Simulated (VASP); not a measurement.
Here is a VASP 6.6.1 calculation.

The input INCAR:

```
SYSTEM = Hf4Si4HO16
PREC = Accurate
ENCUT = 520
EDIFF = 1E-6
ISMEAR = -1
SIGMA = 0.01
LREAL = .FALSE.
LASPH = .TRUE.
NELM = 120
ALGO = Normal
ISIF = 2
LWAVE = .FALSE.
LCHARG = .FALSE.
GGA = PE
NBANDS = 94
NELECT = 152.0
GGA_COMPAT = .FALSE.
```

The input KPOINTS:

```
Automatic mesh
0
Gamma
  1 1 1
  0.25 0.25 0.25
```

The input POSCAR:

```
Hf4Si4HO16
1.0
    6.6465279200      0.0000000000      0.0000000000
    0.0000000000      6.6465279200      0.0000000000
    0.0000000000      0.0000000000      6.0147349600
Hf Si O H
4 4 16 1
Direct
   -0.0037312715     -0.0008250924     -0.0086351270
    0.4945186479      0.5138308364      0.4957066304
   -0.0013032368      0.5060341340      0.2427046262
    0.5018015481     -0.0035135638      0.7514410909
   -0.0027752836      0.4987900510      0.7443829246
    0.4996697584     -0.0085583030      0.2365128321
   -0.0007417407     -0.0030095413      0.4971204916
    0.4971716120      0.4966532962     -0.0067712044
    0.0099308994      0.8199097432      0.3093072284
    0.5050656584      0.3149712188      0.8063086790
    0.1803344565      0.4888359816      0.5599703100
    0.6801217199     -0.0210419638      0.0560395433
    0.3105472549      0.0179747985      0.0706338688
    0.8116112751      0.5136012428      0.5641926074
   -0.0489756462      0.1854563789      0.3239881745
    0.4829944354      0.6840872490      0.8145871817
    0.3159585012      0.4859683189      0.1794160519
    0.8172155546     -0.0169747275      0.6805280743
    0.0114079112      0.6842037007      0.9247376712
    0.5636004309      0.1873824973      0.4047749429
   -0.0098931353      0.3151252842      0.9280623398
    0.4861930979      0.8232883493      0.4303501347
    0.1894647875      0.0163003904      0.6677941799
    0.6816723039      0.5141100799      0.1736648426
    0.7203509949      0.1997020122      0.3774503806
```

Potentials or basis: VASP PAW PBE potentials, release 64 (Hf_pv, Si, O, H).

Command:

```sh
$ cat potpaw_PBE.64/Hf_pv/POTCAR potpaw_PBE.64/Si/POTCAR potpaw_PBE.64/O/POTCAR potpaw_PBE.64/H/POTCAR > POTCAR
$ mpirun -np 1 vasp_std > vasp.out
```

Q: Predict the largest force.

A: 0.325 eV/Å.

Forces on the atoms (eV/Å):
```
Hf   0.041 -0.070  0.028
Hf   0.067  0.032  0.015
Hf  -0.068  0.050 -0.014
Hf  -0.049  0.011  0.048
Si  -0.015  0.038  0.008
Si  -0.043 -0.034 -0.014
Si   0.050  0.014 -0.036
Si   0.029 -0.024 -0.011
O   -0.021 -0.169 -0.107
O   -0.020 -0.131 -0.119
O    0.132  0.019 -0.142
O    0.161  0.001 -0.166
O   -0.112 -0.032 -0.128
O   -0.149 -0.049 -0.123
O    0.216  0.112 -0.216
O    0.004  0.117 -0.144
O   -0.104  0.028  0.151
O   -0.097  0.060  0.116
O   -0.002  0.131  0.129
O   -0.061  0.057  0.074
O    0.006 -0.110  0.124
O    0.018 -0.105  0.192
O    0.142 -0.012  0.132
O    0.123  0.003  0.120
H   -0.247  0.063  0.084
```

Caveat: the cell carries a net charge on a neutralising background, which shifts energy and pressure.

Time and hardware: the PBE single point behind this (25 atoms in its input) took 2.4 min of wall time on one MPI rank of Intel Xeon 8481C. The host was shared with other jobs, which can slow a run.
